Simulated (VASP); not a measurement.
Write the native input for VASP 6.6.1 that does the following.

| Item | Value |
| --- | --- |
| Task | single point |
| Functional | PBE-based screened hybrid with 25 % exact exchange |
| Potentials or basis | VASP PAW PBE potentials, release 64 (Mo_sv, Se) |
| Cutoff | 520 eV |
| k mesh | 5 × 5 × 3 |
| Occupations | fermi-dirac, width 0.05 eV |
| Spin | no spin polarisation |
| Dipole correction | no |
| Grid for exact exchange (PRECFOCK) | Normal |
| Share of exact exchange | 0.25 |
| Further INCAR settings | ALGO = Normal; EDIFF = 1e-06; NBANDS = 17 |
| Screening parameter | 0.6 1/Å |

MoSe:

```
Mo Se
1.0
     3.47067    0.00000    0.00000
    -1.73533    3.00569    0.00000
     0.00000    0.00000    4.37280
Mo Se
1 1
Direct
  0.66667 0.33333 0.02544
  0.33333 0.66667 0.11843
```

These files were run (other wordings do the same):

POSCAR

```
MoSe
1.0
    3.4706685900      0.0000000000      0.0000000000
   -1.7353343000      3.0056871700      0.0000000000
    0.0000000000      0.0000000000      4.3727953400
Mo Se
1 1
Direct
    0.6666666700      0.3333333300      0.0254445500
    0.3333333300      0.6666666700      0.1184304700
```

INCAR.step1

```
ALGO = Normal
EDIFF = 1E-5
ENCUT = 520
GGA = PE
ISIF = 2
ISMEAR = -1
LASPH = True
LCHARG = False
LREAL = False
LWAVE = True
NBANDS = 17
NELM = 80
PREC = Accurate
SIGMA = 0.05
```

INCAR.step2

```
AEXX = 0.25
ALGO = Normal
EDIFF = 1E-6
ENCUT = 520
GGA = PE
HFSCREEN = 0.6
ISIF = 2
ISMEAR = -1
ISTART = 1
LASPH = True
LCHARG = False
LHFCALC = True
LREAL = False
LWAVE = False
NBANDS = 17
NELM = 80
PREC = Accurate
PRECFOCK = Normal
SIGMA = 0.05
```

KPOINTS

```
k-points
0
Gamma
  5 5 3
```

Potentials or basis: VASP PAW PBE potentials, release 64 (Mo_sv, Se).

Run with:

```console
$ cat potpaw_PBE.64/Mo_sv/POTCAR potpaw_PBE.64/Se/POTCAR > POTCAR
$ cp INCAR.step1 INCAR
$ mpirun -np 1 vasp_std > vasp.out
$ cp INCAR.step2 INCAR
$ mpirun -np 1 vasp_std > vasp.out
```

It gave:

```yaml
Pressure: 67.2 GPa
Largest_force: 6.525 eV/Å
Band_gap_on_the_k_mesh: zero (bands 10 and 11 overlap by 0.08 eV)
```

Caveat: the k points lie up to 0.48 Å⁻¹ apart; the PAW data sets were made with another functional, which shifts forces and pressure a little.

Wall time 15 min on 1 thread of Intel(R) Xeon(R) Processor (Emerald Rapids), on a shared host, peak memory 0.28 GiB.
